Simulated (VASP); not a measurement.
# MgRh (R3m) in VASP: further runs

Runs on MgRh. Level: LDA. Tasks: electric field gradients.

All numbers are computed with VASP 6.6.1; they aren't measurements. Logs are shortened: lines on timing, memory, paths and dates and some standing lists are left out, and cuts for length are marked.

### Step 1. The cell of the first run

It takes space group R3m (No. 160, trigonal). The conventional cell has a = 4.383 Å, b = 4.383 Å, c = 5.368 Å, α = 90.00°, β = 90.00°, γ = 120.00°. Mg (site symmetry 3m) has 8 Rh at 2.42 to 2.95 Å and 6 Mg at 3.10 Å within 3.2 Å. Rh (site symmetry 3m) has 8 Mg at 2.42 to 2.95 Å and 6 Rh at 3.10 Å within 3.2 Å.

### Step 2. Electric field gradients, LDA (shortest bond scaled by 1.1)

INCAR reads:

```
  PREC = Accurate
  ENCUT = 520
  EDIFF = 1E-8
  ISMEAR = -1
  SIGMA = 0.05
  LREAL = F
  LASPH = T
  NELM = 60
  ALGO = Normal
  ISIF = 2
  LWAVE = F
  LCHARG = F
  LEFG = T
  NBANDS = 16
```

KPOINTS reads:

```
regular mesh
0
Gamma
  10 10 10
```

POSCAR reads:

```
MgRh
1.0
    3.0992000000      0.0000000000      0.0000000000
    0.0000000000      3.0992000000      0.0000000000
    0.0000000000      0.0000000000      3.0992000000
Mg Rh
1 1
Direct
    0.0250000000      0.0250000000      0.0250000000
    0.4750000000      0.4750000000      0.4750000000
```

Potentials or basis: VASP PAW LDA potentials, release 64 (Mg, Rh_pv).

On the command line:

```
$ cat potpaw_LDA.64/Mg/POTCAR potpaw_LDA.64/Rh_pv/POTCAR > POTCAR
$ mpirun -np 1 vasp_std > vasp.out
```

OUTCAR:

```text
PREC = Accurate
   ENCUT = 520
   EDIFF = 1E-8
   ISMEAR = -1
   LREAL = F
   LASPH = T
   NELM = 60
   ISIF = 2

 ion  position               nearest neighbor table
   1  0.025  0.025  0.025-   2 2.42   2 2.61   2 2.61   2 2.61   2 2.78   2 2.78   2 2.78   2 2.95

   2  0.475  0.475  0.475-   1 2.42   1 2.61   1 2.61   1 2.61   1 2.78   1 2.78   1 2.78   1 2.95

  LATTYP: Found a simple cubic cell.
 ALAT       =     3.0992000000

  Lattice vectors:

 A1 = (   3.0992000000,   0.0000000000,   0.0000000000)
 A2 = (   0.0000000000,   3.0992000000,   0.0000000000)
 A3 = (   0.0000000000,   0.0000000000,   3.0992000000)

Analysis of symmetry for initial positions (statically):
=====================================================================
 Subroutine PRICEL returns:
 Original cell was already a primitive cell.

 Routine SETGRP: Setting up the symmetry group for a
 simple cubic supercell.

 Subroutine GETGRP returns: Found  6 space group operations
 (whereof  6 operations were pure point group operations)
 out of a pool of 48 trial point group operations.

The static configuration has the point symmetry C_3v.

Analysis of symmetry for dynamics (positions and initial velocities):
=====================================================================
 Subroutine PRICEL returns:
 Original cell was already a primitive cell.

 Routine SETGRP: Setting up the symmetry group for a
 simple cubic supercell.

 Subroutine GETGRP returns: Found  6 space group operations
 (whereof  6 operations were pure point group operations)
 out of a pool of 48 trial point group operations.

The dynamic configuration has the point symmetry C_3v.

 Subroutine INISYM returns: Found  6 space group operations
 (whereof  6 operations are pure point group operations),
 and found     1 'primitive' translations

----------------------------------------------------------------------------------------

                                     Primitive cell

  volume of cell :      29.7679

  direct lattice vectors                    reciprocal lattice vectors
     3.099200000  0.000000000  0.000000000     0.322663913  0.000000000  0.000000000
     0.000000000  3.099200000  0.000000000     0.000000000  0.322663913  0.000000000
     0.000000000  0.000000000  3.099200000     0.000000000  0.000000000  0.322663913

  length of vectors
     3.099200000  3.099200000  3.099200000     0.322663913  0.322663913  0.322663913

  position of ions in fractional coordinates (direct lattice)
     0.025000000  0.025000000  0.025000000
     0.475000000  0.475000000  0.475000000

  ion indices of the primitive-cell ions
   primitive index   ion index
                 1           1
                 2           2

----------------------------------------------------------------------------------------

 KPOINTS: regular mesh

Automatic generation of k-mesh.
 Grid dimensions read from file:
 generate k-points for:   10   10   10

 Generating k-lattice:

  Cartesian coordinates                     Fractional coordinates (reciprocal lattice)
     0.032266391  0.000000000  0.000000000     0.100000000  0.000000000  0.000000000
     0.000000000  0.032266391  0.000000000     0.000000000  0.100000000  0.000000000
     0.000000000  0.000000000  0.032266391     0.000000000  0.000000000  0.100000000

  Length of vectors
     0.032266391  0.032266391  0.032266391

  Shift w.r.t. Gamma in fractional coordinates (k-lattice)
     0.000000000  0.000000000  0.000000000

 Subroutine IBZKPT returns following result:
 ===========================================

 Found    116 irreducible k-points:

 Following reciprocal coordinates:
            Coordinates               Weight
  0.000000  0.000000  0.000000      1.000000
  0.100000  0.000000  0.000000      6.000000
  0.200000  0.000000  0.000000      6.000000
  0.300000  0.000000  0.000000      6.000000
  0.400000  0.000000  0.000000      6.000000
  0.500000  0.000000  0.000000      3.000000
[... 16 lines left out ...]
  0.300000  0.300000  0.000000      6.000000
 -0.300000  0.300000  0.000000      6.000000
 [... further k-points ...]
   k-points           NKPTS =    116   k-points in BZ     NKDIM =    116   number of bands    NBANDS=     16
   number of dos      NEDOS =    301   number of ions     NIONS =      2
   total plane-waves  NPLWV =  13824
   dimension x,y,z NGX =    24 NGY =   24 NGZ =   24
   dimension x,y,z NGXF=    48 NGYF=   48 NGZF=   48
   ions per type =               1   1
   NGX,Y,Z   is equivalent  to a cutoff of  12.87, 12.87, 12.87 a.u.
   NGXF,Y,Z  is equivalent  to a cutoff of  25.75, 25.75, 25.75 a.u.
 SYSTEM =  unknown system
   PREC   = accura    normal or accurate (medium, high low for compatibility)
   ISTART =      0    job   : 0-new  1-cont  2-samecut
   ICHARG =      2    charge: 1-file 2-atom 10-const
   ISPIN  =      1    spin polarized calculation?
   LNONCOLLINEAR =      F non collinear calculations
   LSORBIT =      F    spin-orbit coupling
   LASPH  =      T    aspherical Exc in radial PAW
   ENCUT  =  520.0 eV  38.22 Ry    6.18 a.u.   5.76  5.76  5.76*2*pi/ulx,y,z
   NELM   =     60;   NELMIN=  2; NELMDL= -5     # of ELM steps
   EDIFF  = 0.1E-07   stopping-criterion for ELM
   LREAL  =      F    real-space projection
   EDIFFG = 0.1E-06   stopping-criterion for IOM
   NSW    =      0    number of steps for IOM
   IBRION =     -1    ionic relax: 0-MD 1-quasi-New 2-CG
   NFREE  =      0    steps in history (QN), initial steepest desc. (CG)
   ISIF   =      2    stress and relaxation
   ISYM   =      2    0-nonsym 1-usesym 2-fastsym
   POTIM  = 0.5000    time-step for ionic-motion
   TEBEG  =    0.0;   TEEND  =   0.0 temperature during run
   PSTRESS=    0.0 pullay stress
   NELECT =      17.0000    total number of electrons
   NUPDOWN=      -1.0000    fix difference up-down
   EMIN   =  10.00;   EMAX   =-10.00  energy-range for DOS
   EFERMI =   0.00;   METHOD = LEGACY
   ISMEAR =    -1;   SIGMA  =   0.05  broadening in eV -4-tet -1-fermi 0-gaus
   EFERMI_NEDOS =   21; number of points for ismear=-14 and -15
   IALGO  =     38    algorithm
   IMIX   =      4    mixing-type and parameters
     AMIX     =   0.40;   BMIX     =  1.00
     AMIX_MAG =   1.60;   BMIX_MAG =  1.00
  volume/ion in A,a.u.               =      14.88       100.44
  Fermi-wavevector in a.u.,A,eV,Ry     =   1.358235  2.566692 25.100054  1.844802
  Thomas-Fermi vector in A             =   2.485085
   LORBIT       =      0    0 simple, 1 ext, 2 COOP (PROOUT), +10 PAW based schemes
   GGA     = CA    functional components
   LHFCALC =     F    Hartree Fock is set to
   AEXX    =    0.0000 exact exchange contribution
   IVDW    =     0    specifies the selected vdW correction
   LEPSILON=     F    determine dielectric tensor
   LRPA    =     F    only Hartree local field effects (RPA)
 non-spin polarized calculation
  energy-cutoff  :      520.00
  volume of cell :       29.77
 maximum number of plane-waves:       840
   NGX = 11   NGY = 11   NGZ = 11

 number of electron      17.0000002 magnetization

 Free energy of the ion-electron system (eV)
  ---------------------------------------------------
  ext. energy  EPLUGINS =         0.00000000
  ---------------------------------------------------
  free energy    TOTEN  =       -11.27299153 eV

  energy without entropy =      -11.26214031  energy(sigma->0) =      -11.26756592

 E-fermi :   6.4982     XC(G=0): -11.9680

 val. band max:        6.4978514277   @ k =   0.4000   0.4000   0.3000
 cond. band min:       6.5031659789   @ k =  -0.3000   0.4000   0.4000
 fundamental gap:      0.0053145512
 Fermi energy:         6.4982339142

 k-point     1 :       0.0000    0.0000    0.0000
  band No.  band energies     occupation
      1     -38.4756      2.00000
      2     -38.4516      2.00000
      3     -38.4516      2.00000
      4      -0.4734      2.00000
      5       3.5447      2.00000
      6       3.5447      2.00000
[... 8 lines left out ...]
     15      22.6649      0.00000
     16      26.2452      0.00000

 k-point     2 :       0.1000    0.0000    0.0000
  band No.  band energies     occupation
      1     -38.4791      2.00000
      2     -38.4565      2.00000
      3     -38.4509      2.00000
      4      -0.2969      2.00000
      5       3.5864      2.00000
      6       3.6282      2.00000
[... 8 lines left out ...]
     15      23.2457      0.00000
     16      25.7751      0.00000

 k-point     3 :       0.2000    0.0000    0.0000
  band No.  band energies     occupation
      1     -38.4964      2.00000
      2     -38.4610      2.00000
      3     -38.4491      2.00000
      4       0.2120      2.00000
      5       3.6986      2.00000
      6       3.8406      2.00000
[... 8 lines left out ...]
     15      24.6707      0.00000
     16      24.7126      0.00000

 k-point     4 :       0.3000    0.0000    0.0000
  band No.  band energies     occupation
      1     -38.5236      2.00000
      2     -38.4608      2.00000
      3     -38.4468      2.00000
      4       0.9843      2.00000
      5       3.8439      2.00000
      6       4.0575      2.00000
[... 8 lines left out ...]
     15      23.3424      0.00000
     16      23.5993      0.00000

 k-point     5 :       0.4000    0.0000    0.0000
  band No.  band energies     occupation
      1     -38.5465      2.00000
      2     -38.4596      2.00000
      3     -38.4449      2.00000
      4       1.8570      2.00000
      5       3.9678      2.00000
      6       4.0770      2.00000
[... 8 lines left out ...]
     15      22.0403      0.00000
     16      22.6709      0.00000

 k-point     6 :       0.5000    0.0000    0.0000
  band No.  band energies     occupation
      1     -38.5553      2.00000
      2     -38.4591      2.00000
      3     -38.4442      2.00000
      4       2.3508      2.00000
      5       3.9415      2.00000
      6       4.0167      2.00000
[... 8 lines left out ...]
     15      21.3924      0.00000
     16      22.6133      0.00000
[... 267 lines left out ...]
 k-point    21 :      -0.2000    0.4000    0.0000
  band No.  band energies     occupation
      1     -38.5434      2.00000
      2     -38.4852      2.00000
      3     -38.4482      2.00000
      4       2.3967      2.00000
      5       3.7124      2.00000
      6       4.4132      2.00000
[... 8 lines left out ...]
     15      22.2757      0.00000
     16      23.6168      0.00000

 k-point    22 :       0.5000    0.2000    0.0000
  band No.  band energies     occupation
      1     -38.5522      2.00000
      2     -38.4845      2.00000
      3     -38.4475      2.00000
      4       2.9882      2.00000
      5       3.3467      2.00000
      6       4.4093      2.00000
[... 8 lines left out ...]
     15      21.5633      0.00000
     16      23.7177      0.00000

 k-point    23 :       0.3000    0.3000    0.0000
  band No.  band energies     occupation
      1     -38.5259      2.00000
      2     -38.5068      2.00000
      3     -38.4483      2.00000
      4       2.1747      2.00000
      5       3.8129      2.00000
      6       4.8921      2.00000
[... 8 lines left out ...]
     15      23.0236      0.00000
     16      23.3814      0.00000

 k-point    24 :      -0.3000    0.3000    0.0000
  band No.  band energies     occupation
      1     -38.5245      2.00000
      2     -38.5082      2.00000
      3     -38.4482      2.00000
      4       2.1801      2.00000
      5       3.7835      2.00000
      6       4.8946      2.00000
[... 8 lines left out ...]
     15      23.0301      0.00000
     16      23.2916      0.00000

 [... further k-points ...]
[... 5 lines left out ...]
  --------------------------------------------------------------------------------------
  -------------------------------------------------------------------------------------
  Total       -0.6427962     -0.6427962     -0.6427962      0.4240707      0.4240707      0.4240707
  in kB      -34.5967317    -34.5967317    -34.5967317     22.8244336     22.8244336     22.8244336
  external PRESSURE =     -34.5967317 kB  Pullay stress =       0.0000000 kB

 VOLUME and BASIS-vectors are now :
 -----------------------------------------------------------------------------
  energy-cutoff  :      520.00
  volume of cell :       29.77
      direct lattice vectors                 reciprocal lattice vectors
     3.099200000  0.000000000  0.000000000     0.322663913  0.000000000  0.000000000
     0.000000000  3.099200000  0.000000000     0.000000000  0.322663913  0.000000000
     0.000000000  0.000000000  3.099200000     0.000000000  0.000000000  0.322663913

 POSITION                                       TOTAL-FORCE (eV/Angst)
 -----------------------------------------------------------------------------------
      0.07748      0.07748      0.07748        -0.930624     -0.930624     -0.930624
      1.47212      1.47212      1.47212         0.930624      0.930624      0.930624
 -----------------------------------------------------------------------------------
    total drift:                                0.000192      0.000192      0.000190

  FREE ENERGIE OF THE ION-ELECTRON SYSTEM (eV)
  ---------------------------------------------------
  free  energy   TOTEN  =       -11.2729915338 eV

  energy  without entropy=      -11.2621403081  energy(sigma->0) =      -11.26756592

 Electric field gradients (V/A^2)
---------------------------------------------------------------------
 ion       V_xx      V_yy      V_zz      V_xy      V_xz      V_yz
---------------------------------------------------------------------
   1      -0.000    -0.000    -0.000    -0.792    -0.792    -0.792
   2      -0.000    -0.000    -0.000     2.522     2.522     2.522
---------------------------------------------------------------------

 Electric field gradients after diagonalization (V/A^2)
 (convention: |V_zz| > |V_xx| > |V_yy|)
----------------------------------------------------------------------
 ion       V_xx      V_yy      V_zz     asymmetry (V_yy - V_xx)/ V_zz
----------------------------------------------------------------------
   1       0.792     0.792    -1.583       0.000
   2      -2.522    -2.522     5.045       0.000
----------------------------------------------------------------------

           NMR quadrupolar parameters

 Cq : quadrupolar parameter    Cq=e*Q*V_zz/h
 eta: asymmetry parameters     (V_yy - V_xx)/ V_zz
 Q  : nuclear electric quadrupole moment in mb (millibarn)
----------------------------------------------------------------------
 ion       Cq(MHz)       eta       Q (mb)
----------------------------------------------------------------------
   1      -0.004       0.000       1.000
   2       0.012       0.000       1.000
----------------------------------------------------------------------
```

Wall time 65 s (1 thread of AMD EPYC 7R43 (Zen 3), shared host); peak memory 0.14 GiB.

What came out:

| Quantity | Value |
| --- | --- |
| Free energy | -11.2730 eV |
| Pressure | -3.5 GPa |
| Largest force | 1.612 eV/Å |

Forces on the atoms (eV/Å):
```
Mg  -0.931 -0.931 -0.931
Rh   0.931  0.931  0.931
```

Stress tensor (GPa, compression positive):
```
-3.46  2.28  2.28
 2.28 -3.46  2.28
 2.28  2.28 -3.46
```

Electric field gradients, principal values (V/Å²):
```csv
atom,least,middle,greatest (by size)
1 Mg,0.792,0.792,-1.583
2 Rh,-2.522,-2.522,5.045
```

Caveat: the cell differs from its parent crystal (shortest bond scaled by 1.1); without QUAD_EFG the Cq values of the log hold for a quadrupole moment of 1 mb, not for the nuclei; forces of over 1 eV/Å act on the atoms, so gaps and moduli don't describe the material at rest.

(Continued in part 2 of 3.)
